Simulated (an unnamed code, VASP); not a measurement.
Given: the input of a run of VASP 6.6.1 on CoO.

The input INCAR:

```
SYSTEM = CoO
PREC = Accurate ; ENCUT = 520
EDIFF = 1E-6 ; ISMEAR = -1
SIGMA = 0.05 ; LREAL = .False.
LASPH = .True. ; NELM = 150
ALGO = Normal ; ISIF = 2
LWAVE = .False. ; LCHARG = .True.
ISPIN = 2 ; MAGMOM = 2 0
LORBIT = 11 ; LMAXMIX = 4
GGA = PS ; LELF = .True.
LVHAR = .True. ; NBANDS = 18
```

File KPOINTS:

```
regular mesh
0
Gamma
  11 11 11
  0 0 0
```

Contents of POSCAR:

```
CoO
1.0
    1.5154398320      0.8749395950      2.4560858334
   -1.5154398320      0.8749395950      2.4560858334
    0.0000000000     -1.7498791900      2.4560858334
Co O
1 1
Direct
    0.0000000000      0.0000000000      0.0000000000
    0.5000000000      0.5000000000      0.5000000000
```

Potentials or basis: VASP PAW PBE potentials, release 64 (Co, O).

Run with:

```sh
$ cat potpaw_PBE.64/Co/POTCAR potpaw_PBE.64/O/POTCAR > POTCAR
$ mpirun -np 1 vasp_std > vasp.out
```

Q: Set up the same calculation for the unnamed code. Potentials there: all-electron LAPW, scalar-relativistic.

A: As run (the cutoff follows the program's own potentials):

The input input.yaml:

```yaml
crystal:
  lattice:
    - [1.515439832, 0.874939595, 2.4560858334]
    - [-1.515439832, 0.874939595, 2.4560858334]
    - [0.0, -1.74987919, 2.4560858334]
  atoms:
    - { symbol: Co, position: [0.0, 0.0, 0.0], spin: 2.0 }
    - { symbol: O, position: [0.5, 0.5, 0.5] }
kpoints:
  mp_grid: { grid: [11, 11, 11] }
scf:
  occupations: { method: fermi_dirac, width: 0.05 }
hamiltonian:
  xc: pbesol
  pseudopotentials: { kind: all_electron, lapw: { basis_error: 0.0005 } }
magnetization:
  spin_polarized: true
output:
  forces: true
  stress: true
  eigenvalues: true
```

Potentials or basis: all-electron LAPW, scalar-relativistic.

Command:

```sh
$ dft run input.yaml --threads 2 --pin off --max-ram 6144MiB --backend cpu --events-out ev --progress --plain --runs-dir out
```

Both were run:

|  | VASP | unnamed code | unnamed code less VASP |
| --- | --- | --- | --- |
| gap on the k mesh at the Fermi level (eV) | none | none | - |
| pressure (GPa) | -12.9 | -12.2 | +0.75 |
| traceless stress, the component that is largest in VASP (GPa) | -0.15 | -0.18 | -0.029 |
| net moment per atom (μB) | 1.47 | 1.48 | +0.009 |
| size of the moment on the site where the two differ most (μB) | 2.58 | 2.61 | +0.030 |

VASP's potentials were made for PBE, not for PBEsol. Site moments also hang on the region over which each program counts them. A gap of «none» marks a metal or a gap that the smearing closes. The unnamed code ran all-electron here, and VASP with PAW potentials.

How long it took:

|  | VASP | unnamed code |
| --- | --- | --- |
| wall time | not given | 26 s |
| run on | 1 core | 2 threads |
| processor | Intel Xeon 6975P-C (Granite Rapids) | Arm Neoverse V2 |
| launch command | `mpirun -np 1 vasp_std > vasp.out` | `dft run input.yaml --threads 2 --pin off --max-ram 6144MiB --backend cpu --events-out ev --progress --plain --runs-dir out` |

Each time is that of a single run on a host shared with other jobs, which can slow it. A run may also have computed things that aren't shown. The unnamed code was a development build.
